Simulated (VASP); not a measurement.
# InCo2Cl6 (Fm-3m) in VASP: notebook

InCo2Cl6 is run at these levels: r2SCAN, r2SCAN+U; tasks: single point.

Everything below comes from runs of VASP 6.6.1. Logs are shortened: lines on timing, memory, paths and dates and some standing lists are left out, and cuts for length are marked.

**1. The cell of the first run**

Symmetry: Fm-3m, No. 225, cubic system. Conventional cell: a = 10.173 Å, b = 10.173 Å, c = 10.173 Å, α = 90.00°, β = 90.00°, γ = 90.00°. Co (site symmetry -43m) has 12 Cl at 3.62 Å and 4 In at 4.41 Å within 4.8 Å. In (site symmetry m-3m) has 6 Cl at 2.14 Å within 2.8 Å. Cl (site symmetry 4mm) has 1 In at 2.14 Å within 2.8 Å.

**2. Single point, r2SCAN**

Input file POSCAR:

```
InCo2Cl6
1.0
    0.0000000000      5.0867430000      5.0867430000
    5.0867430000      0.0000000000      5.0867430000
    5.0867430000      5.0867430000      0.0000000000
Co In Cl
2 1 6
Direct
    0.2500000000      0.2500000000      0.2500000000
    0.7500000000      0.7500000000      0.7500000000
    0.5000000000      0.5000000000      0.5000000000
    0.2894000000      0.7106000000      0.2894000000
    0.2894000000      0.7106000000      0.7106000000
    0.7106000000      0.2894000000      0.7106000000
    0.7106000000      0.2894000000      0.2894000000
    0.2894000000      0.2894000000      0.7106000000
    0.7106000000      0.7106000000      0.2894000000
```

Input file INCAR.step1:

```
ALGO     = Normal         # electronic algorithm
EDIFF    = 1E-4           # SCF threshold, eV
ENCUT    = 520            # plane-wave cutoff, eV
GGA      = PE             # functional
ISMEAR   = -1             # smearing method
LASPH    = T              # aspherical terms in the spheres
LCHARG   = F              # write CHGCAR
LREAL    = F              # projectors in reciprocal space
LWAVE    = T              # write WAVECAR
NBANDS   = 46             # bands
NELM     = 100            # most SCF steps
PREC     = Accurate       # precision mode
SIGMA    = 0.1            # smearing width, eV
```

Input file INCAR.step2:

```
ALGO     = Normal         # electronic algorithm
EDIFF    = 1E-7           # SCF threshold, eV
ENCUT    = 520            # plane-wave cutoff, eV
ISIF     = 2              # what is computed and relaxed
ISMEAR   = -1             # smearing method
ISTART   = 1            
LASPH    = T              # aspherical terms in the spheres
LCHARG   = T              # write CHGCAR
LELF     = T              # ELF
LMIXTAU  = T            
LREAL    = F              # projectors in reciprocal space
LVHAR    = T            
LWAVE    = F              # write WAVECAR
METAGGA  = R2SCAN         # meta-GGA
NBANDS   = 46             # bands
NELM     = 100            # most SCF steps
PREC     = Accurate       # precision mode
SIGMA    = 0.1            # smearing width, eV
```

Input file KPOINTS:

```
k-points
0
Gamma
  3 3 3
```

Potentials or basis: VASP PAW PBE potentials, release 64 (Co, In_d, Cl).

Launch:

```sh
$ cat potpaw_PBE.64/Co/POTCAR potpaw_PBE.64/In_d/POTCAR potpaw_PBE.64/Cl/POTCAR > POTCAR
$ cp INCAR.step1 INCAR
$ mpirun -np 1 vasp_std > vasp.out
$ cp INCAR.step2 INCAR
$ mpirun -np 1 vasp_std > vasp.out
```

OUTCAR:

```text
EDIFF = 1E-7
   ENCUT = 520
   ISIF = 2
   ISMEAR = -1
   ISTART = 1
   LASPH = T
   LREAL = F
   METAGGA = R2SCAN
   NELM = 100
   PREC = Accurate

 ion  position               nearest neighbor table
   1  0.250  0.250  0.250-
   2  0.750  0.750  0.750-
   3  0.500  0.500  0.500-   4 2.14   5 2.14   6 2.14   7 2.14   8 2.14   9 2.14
   4  0.289  0.711  0.289-   3 2.14
   5  0.289  0.711  0.711-   3 2.14
   6  0.711  0.289  0.711-   3 2.14
   7  0.711  0.289  0.289-   3 2.14
   8  0.289  0.289  0.711-   3 2.14
   9  0.711  0.711  0.289-   3 2.14

  LATTYP: Found a face centered cubic cell.
 ALAT       =    10.1734860000

  Lattice vectors:

 A1 = (   0.0000000000,   5.0867430000,   5.0867430000)
 A2 = (   5.0867430000,   0.0000000000,   5.0867430000)
 A3 = (   5.0867430000,   5.0867430000,   0.0000000000)

Analysis of symmetry for initial positions (statically):
=====================================================================
 Subroutine PRICEL returns:
 Original cell was already a primitive cell.

 Routine SETGRP: Setting up the symmetry group for a
 face centered cubic supercell.

 Subroutine GETGRP returns: Found 48 space group operations
 (whereof 48 operations were pure point group operations)
 out of a pool of 48 trial point group operations.

The static configuration has the point symmetry O_h .

Analysis of symmetry for dynamics (positions and initial velocities):
=====================================================================
 Subroutine PRICEL returns:
 Original cell was already a primitive cell.

 Routine SETGRP: Setting up the symmetry group for a
 face centered cubic supercell.

 Subroutine GETGRP returns: Found 48 space group operations
 (whereof 48 operations were pure point group operations)
 out of a pool of 48 trial point group operations.

The dynamic configuration has the point symmetry O_h .

 Subroutine INISYM returns: Found 48 space group operations
 (whereof 48 operations are pure point group operations),
 and found     1 'primitive' translations

----------------------------------------------------------------------------------------

                                     Primitive cell

  volume of cell :     263.2385

  direct lattice vectors                    reciprocal lattice vectors
     0.000000000  5.086743000  5.086743000    -0.098294724  0.098294724  0.098294724
     5.086743000  0.000000000  5.086743000     0.098294724 -0.098294724  0.098294724
     5.086743000  5.086743000  0.000000000     0.098294724  0.098294724 -0.098294724

  length of vectors
     7.193740939  7.193740939  7.193740939     0.170251456  0.170251456  0.170251456

  position of ions in fractional coordinates (direct lattice)
     0.250000000  0.250000000  0.250000000
     0.750000000  0.750000000  0.750000000
     0.500000000  0.500000000  0.500000000
     0.289400000  0.710600000  0.289400000
     0.289400000  0.710600000  0.710600000
     0.710600000  0.289400000  0.710600000
     0.710600000  0.289400000  0.289400000
     0.289400000  0.289400000  0.710600000
     0.710600000  0.710600000  0.289400000

  ion indices of the primitive-cell ions
   primitive index   ion index
                 1           1
                 2           2
                 3           3
                 4           4
                 5           5
                 6           6
                 7           7
                 8           8
                 9           9

----------------------------------------------------------------------------------------

 KPOINTS: k-points

Automatic generation of k-mesh.
 Grid dimensions read from file:
 generate k-points for:    3    3    3

 Generating k-lattice:

  Cartesian coordinates                     Fractional coordinates (reciprocal lattice)
    -0.032764908  0.032764908  0.032764908     0.333333333  0.000000000  0.000000000
     0.032764908 -0.032764908  0.032764908     0.000000000  0.333333333  0.000000000
     0.032764908  0.032764908 -0.032764908     0.000000000  0.000000000  0.333333333

  Length of vectors
     0.056750485  0.056750485  0.056750485

  Shift w.r.t. Gamma in fractional coordinates (k-lattice)
     0.000000000  0.000000000  0.000000000

 Subroutine IBZKPT returns following result:
 ===========================================

 Found      4 irreducible k-points:

 Following reciprocal coordinates:
            Coordinates               Weight
  0.000000  0.000000  0.000000      1.000000
  0.333333  0.000000  0.000000      8.000000
  0.333333  0.333333  0.000000      6.000000
 -0.333333  0.333333  0.000000     12.000000
   k-points           NKPTS =      4   k-points in BZ     NKDIM =      4   number of bands    NBANDS=     46
   number of dos      NEDOS =    301   number of ions     NIONS =      9
   total plane-waves  NPLWV = 157464
   dimension x,y,z NGX =    54 NGY =   54 NGZ =   54
   dimension x,y,z NGXF=   108 NGYF=  108 NGZF=  108
   ions per type =               2   1   6
   NGX,Y,Z   is equivalent  to a cutoff of  12.48, 12.48, 12.48 a.u.
   NGXF,Y,Z  is equivalent  to a cutoff of  24.96, 24.96, 24.96 a.u.
 SYSTEM =  unknown system
   PREC   = accura    normal or accurate (medium, high low for compatibility)
   ISTART =      1    job   : 0-new  1-cont  2-samecut
   ICHARG =      0    charge: 1-file 2-atom 10-const
   ISPIN  =      1    spin polarized calculation?
   LNONCOLLINEAR =      F non collinear calculations
   LSORBIT =      F    spin-orbit coupling
   LASPH  =      T    aspherical Exc in radial PAW
   ENCUT  =  520.0 eV  38.22 Ry    6.18 a.u.  13.38 13.38 13.38*2*pi/ulx,y,z
   NELM   =    100;   NELMIN=  2; NELMDL=  0     # of ELM steps
   EDIFF  = 0.1E-06   stopping-criterion for ELM
   LREAL  =      F    real-space projection
   EDIFFG = 0.1E-05   stopping-criterion for IOM
   NSW    =      0    number of steps for IOM
   IBRION =     -1    ionic relax: 0-MD 1-quasi-New 2-CG
   NFREE  =      0    steps in history (QN), initial steepest desc. (CG)
   ISIF   =      2    stress and relaxation
   ISYM   =      2    0-nonsym 1-usesym 2-fastsym
   POTIM  = 0.5000    time-step for ionic-motion
   TEBEG  =    0.0;   TEEND  =   0.0 temperature during run
   PSTRESS=    0.0 pullay stress
   NELECT =      73.0000    total number of electrons
   NUPDOWN=      -1.0000    fix difference up-down
   EMIN   =  10.00;   EMAX   =-10.00  energy-range for DOS
   EFERMI =   0.00;   METHOD = LEGACY
   ISMEAR =    -1;   SIGMA  =   0.10  broadening in eV -4-tet -1-fermi 0-gaus
   EFERMI_NEDOS =   21; number of points for ismear=-14 and -15
   IALGO  =     38    algorithm
   IMIX   =      4    mixing-type and parameters
     AMIX     =   0.40;   BMIX     =  1.00
     AMIX_MAG =   1.60;   BMIX_MAG =  1.00
  volume/ion in A,a.u.               =      29.25       197.38
  Fermi-wavevector in a.u.,A,eV,Ry     =   1.067577  2.017429 15.506849  1.139721
  Thomas-Fermi vector in A             =   2.203198
   LORBIT       =      0    0 simple, 1 ext, 2 COOP (PROOUT), +10 PAW based schemes
   METAGGA = R2SCAN    functional components
   LHFCALC =     F    Hartree Fock is set to
   AEXX    =    0.0000 exact exchange contribution
   IVDW    =     0    specifies the selected vdW correction
   LEPSILON=     F    determine dielectric tensor
   LRPA    =     F    only Hartree local field effects (RPA)
 non-spin polarized calculation
  energy-cutoff  :      520.00
  volume of cell :      263.24
 maximum number of plane-waves:      7150
 NGX is ok and might be reduce to    54
   NGX = 27   NGY = 27   NGZ = 27

 number of electron      73.0000009 magnetization

 Free energy of the ion-electron system (eV)
  ---------------------------------------------------
  ext. energy  EPLUGINS =         0.00000000
  ---------------------------------------------------
  free energy    TOTEN  =       -75.23973622 eV

  energy without entropy =      -74.28152760  energy(sigma->0) =      -74.76063191

 E-fermi :   0.2606     XC(G=0):  -8.1731

 val. band max:        0.2559709558   @ k =   0.3333   0.3333   0.0000
 cond. band min:       0.2642274088   @ k =  -0.3333   0.3333   0.0000
 fundamental gap:      0.0082564529
 Fermi energy:         0.2605612798

 k-point     1 :       0.0000    0.0000    0.0000
  band No.  band energies     occupation
      1     -16.0496      2.00000
      2     -15.9767      2.00000
      3     -15.9767      2.00000
      4     -14.5707      2.00000
      5     -14.5707      2.00000
      6     -14.5707      2.00000
[... 38 lines left out ...]
     45       7.0000      0.00000
     46       7.5846      0.00000

 k-point     2 :       0.3333    0.0000    0.0000
  band No.  band energies     occupation
      1     -16.0273      2.00000
      2     -15.9804      2.00000
      3     -15.9804      2.00000
      4     -14.6087      2.00000
      5     -14.5607      2.00000
      6     -14.5607      2.00000
[... 38 lines left out ...]
     45       6.9735      0.00000
     46       7.1981      0.00000

 k-point     3 :       0.3333    0.3333    0.0000
  band No.  band energies     occupation
      1     -16.0216      2.00000
      2     -15.9865      2.00000
      3     -15.9753      2.00000
      4     -14.5830      2.00000
      5     -14.5763      2.00000
      6     -14.5763      2.00000
[... 38 lines left out ...]
     45       6.6441      0.00000
     46       7.4231      0.00000

 k-point     4 :      -0.3333    0.3333    0.0000
  band No.  band energies     occupation
      1     -16.0127      2.00000
      2     -15.9859      2.00000
      3     -15.9798      2.00000
      4     -14.5957      2.00000
      5     -14.5828      2.00000
      6     -14.5635      2.00000
[... 38 lines left out ...]
     45       6.6730      0.00000
     46       7.0232      0.00000

------------------------ aborting loop because EDIFF is reached ----------------------------------------

  FORCE on cell =-STRESS in cart. coord.  units (eV):
  Direction    XX          YY          ZZ          XY          YZ          ZX
  --------------------------------------------------------------------------------------
  -------------------------------------------------------------------------------------
  Total       25.2086553     25.2086553     25.2086553      0.0000000      0.0000000      0.0000000
  in kB      153.4302096    153.4302096    153.4302096      0.0000000      0.0000000      0.0000000
  external PRESSURE =     153.4302096 kB  Pullay stress =       0.0000000 kB

 VOLUME and BASIS-vectors are now :
 -----------------------------------------------------------------------------
  energy-cutoff  :      520.00
  volume of cell :      263.24
      direct lattice vectors                 reciprocal lattice vectors
     0.000000000  5.086743000  5.086743000    -0.098294724  0.098294724  0.098294724
     5.086743000  0.000000000  5.086743000     0.098294724 -0.098294724  0.098294724
     5.086743000  5.086743000  0.000000000     0.098294724  0.098294724 -0.098294724

 POSITION                                       TOTAL-FORCE (eV/Angst)
 -----------------------------------------------------------------------------------
      2.54337      2.54337      2.54337         0.000000      0.000000      0.000000
      7.63011      7.63011      7.63011         0.000000      0.000000      0.000000
      5.08674      5.08674      5.08674        -0.000000      0.000000     -0.000000
      5.08674      2.94421      5.08674        -0.000000     -7.932696      0.000000
      7.22928      5.08674      5.08674         7.932696      0.000000      0.000000
      5.08674      7.22928      5.08674        -0.000000      7.932696      0.000000
      2.94421      5.08674      5.08674        -7.932696      0.000000      0.000000
      5.08674      5.08674      2.94421        -0.000000      0.000000     -7.932696
      5.08674      5.08674      7.22928        -0.000000      0.000000      7.932696
 -----------------------------------------------------------------------------------
    total drift:                               -0.000000     -0.000000      0.000000

  FREE ENERGIE OF THE ION-ELECTRON SYSTEM (eV)
  ---------------------------------------------------
  free  energy   TOTEN  =       -75.2397362183 eV

  energy  without entropy=      -74.2815275954  energy(sigma->0) =      -74.76063191
```

It took 19 min on 1 thread of Intel Xeon Platinum 8175M at 2.50GHz (Skylake/Cascade Lake), shared host; peak memory 0.45 GiB.

What came out:

```yaml
Free_energy: -75.2397 eV
Pressure: 15.3 GPa
Largest_force: 7.933 eV/Å
Band_gap_on_the_k_mesh: zero (an odd number of electrons rules out a gap without spin polarisation)
```

Forces in eV/Å, atoms in the order of the input:
```
Co   0.000  0.000  0.000
Co   0.000  0.000  0.000
In   0.000  0.000  0.000
Cl   0.000 -7.933  0.000
Cl   7.933  0.000  0.000
Cl   0.000  7.933  0.000
Cl  -7.933  0.000  0.000
Cl   0.000  0.000 -7.933
Cl   0.000  0.000  7.933
```

Caveat: the cell stands under pressure; the PAW data sets were made with another functional, which shifts forces and pressure a little; spin-orbit coupling is left out, which moves the levels of the heavy elements; an odd number of electrons without spin polarisation forces a metal; a magnetic or distorted state may lie lower; the run has no spin polarisation; semilocal functionals often make such compounds metallic where correlation or magnetic order opens a gap, which also shifts bond lengths.

(Continued in part 2 of 2.)
